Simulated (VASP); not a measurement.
A run of VASP 6.6.1 is set up as follows.

INCAR

```
PREC     = Accurate       # precision mode
ENCUT    = 500            # plane-wave cutoff, eV
EDIFF    = 1E-6           # SCF threshold, eV
ISMEAR   = 0              # smearing method
SIGMA    = 0.1            # smearing width, eV
LREAL    = False          # projectors in reciprocal space
LASPH    = True           # aspherical terms in the spheres
NELM     = 200            # most SCF steps
ALGO     = Normal         # electronic algorithm
ISIF     = 2              # what is computed and relaxed
LWAVE    = False          # write WAVECAR
LCHARG   = False          # write CHGCAR
ISPIN    = 2              # spin polarisation
MAGMOM   = 1 0 0 0 0 0    # initial moments
LORBIT   = 11             # projections on sites
LMAXMIX  = 4              # l up to which the mixer works
GGA      = PE             # functional
NBANDS   = 39             # bands
GGA_COMPAT= False
```

File KPOINTS:

```
Automatic mesh
0
Gamma
  4 4 4
```

The input POSCAR:

```
ScTlCl4
1.0
    0.0000000000      4.3536533700      4.3536533700
    4.3536533700      0.0000000000      4.3536533700
    4.3536533700      4.3536533700      0.0000000000
Sc Tl Cl
1 1 4
Direct
    0.0000000000      0.0000000000      0.0000000000
    0.7500000000      0.7500000000      0.7500000000
    0.8708212100      0.3763929300      0.3763929300
    0.3763929300      0.3763929300      0.3763929300
    0.3763929300      0.8708212100      0.3763929300
    0.3763929300      0.3763929300      0.8708212100
```

Potentials or basis: VASP PAW PBE potentials, release 64 (Sc_sv, Tl_d, Cl).

Run with:

```sh
$ cat potpaw_PBE.64/Sc_sv/POTCAR potpaw_PBE.64/Tl_d/POTCAR potpaw_PBE.64/Cl/POTCAR > POTCAR
$ mpirun -np 1 vasp_std > vasp.out
```

Problem. What does it give for the pressure?

Solution. -2.4 GPa.

Problem. Estimate the net moment.

Solution. 0.00 μB per cell.

Problem. Estimate the largest force.

Solution. 0.283 eV/Å.

Forces on the atoms (eV/Å):
```
Sc   0.000  0.000  0.000
Tl   0.000  0.000  0.000
Cl  -0.163  0.163  0.163
Cl  -0.163 -0.163 -0.163
Cl   0.163 -0.163  0.163
Cl   0.163  0.163 -0.163
```

Time and hardware: the PBE single point behind this (6 atoms in its input) took 6.2 min on one MPI rank of Intel Xeon 8481C. The host was shared with other jobs.
